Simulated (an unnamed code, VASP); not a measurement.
**Ba in VASP and in the unnamed code**

The input INCAR:

```
SYSTEM = Ba
PREC = Accurate ; ENCUT = 600
EDIFF = 1E-6 ; ISMEAR = -1
SIGMA = 0.1 ; LREAL = .False.
LASPH = .True. ; NELM = 100
ALGO = Normal ; ISIF = 3
LWAVE = .False. ; LCHARG = .False.
GGA = PS ; IBRION = 2
NSW = 80 ; EDIFFG = -0.01
```

The input KPOINTS:

```
regular mesh
0
Gamma
  5 5 7
  0 0 0
```

POSCAR

```
Ba
1.0
    7.0686539647      0.0000000000      0.0000000000
   -3.5343269823      6.1216339040      0.0000000000
    0.0000000000      0.0000000000      4.3330848804
Ba
3
Direct
    0.0000000000      0.0000000000      0.0000000000
    0.3333333333      0.6666666667      0.5000000000
    0.6666666667      0.3333333333      0.5000000000
```

Input for the unnamed code:

```yaml
crystal:
  lattice:
    - [7.0686539647, 0.0, 0.0]
    - [-3.5343269823, 6.121633904, 0.0]
    - [0.0, 0.0, 4.3330848804]
  atoms:
    - { symbol: Ba, position: [0.0, 0.0, 0.0] }
    - { symbol: Ba, position: [0.3333333333, 0.6666666667, 0.5] }
    - { symbol: Ba, position: [0.6666666667, 0.3333333333, 0.5] }
hamiltonian:
  xc: pbesol
  pseudopotentials:
    kind: paw
    paw:
      Ba: "pseudopotentials/Ba.paw"
basis:
  ecutwfc: 420
  fft_grid_basis: typed
kpoints:
  mp_grid: { grid: [5, 5, 7], shift: [0, 0, 0] }
magnetization:
  spin_polarized: false
scf:
  occupations: { method: fermi_dirac, width: 0.1 }
relax:
  max_steps: 60
  f_tol: 0.01
  cell: {}
```

Alike in both runs: task relaxation of cell and atoms; functional PBEsol; k mesh 5 × 5 × 7; occupations fermi-dirac, width 0.1 eV; no spin polarisation.

|  | VASP | unnamed code |
| --- | --- | --- |
| version | VASP 6.6.1 | unnamed code |
| potentials or method | VASP PAW PBE potentials, release 64 (Ba_sv) | plane waves (420 eV) with PAW, scalar-relativistic |
| plane-wave cutoff (eV) | 600 | 420 |
| valence electrons in the cell | 30 | 30 |

The unnamed code gave:

```
relaxed volume (Å³/atom)                                                      : 58.65
relaxed length of the cell vector where the two differ most in proportion (Å) : 4.160
```

Problem. Which values does VASP return?

Solution. Relaxed volume (Å³/atom): 59.11; relaxed length of the cell vector where the two differ most in proportion (Å): 4.176.

VASP's potentials were made for PBE, not for PBEsol, and the unnamed code warns of the same on its side.

Spin-orbit coupling is off throughout.
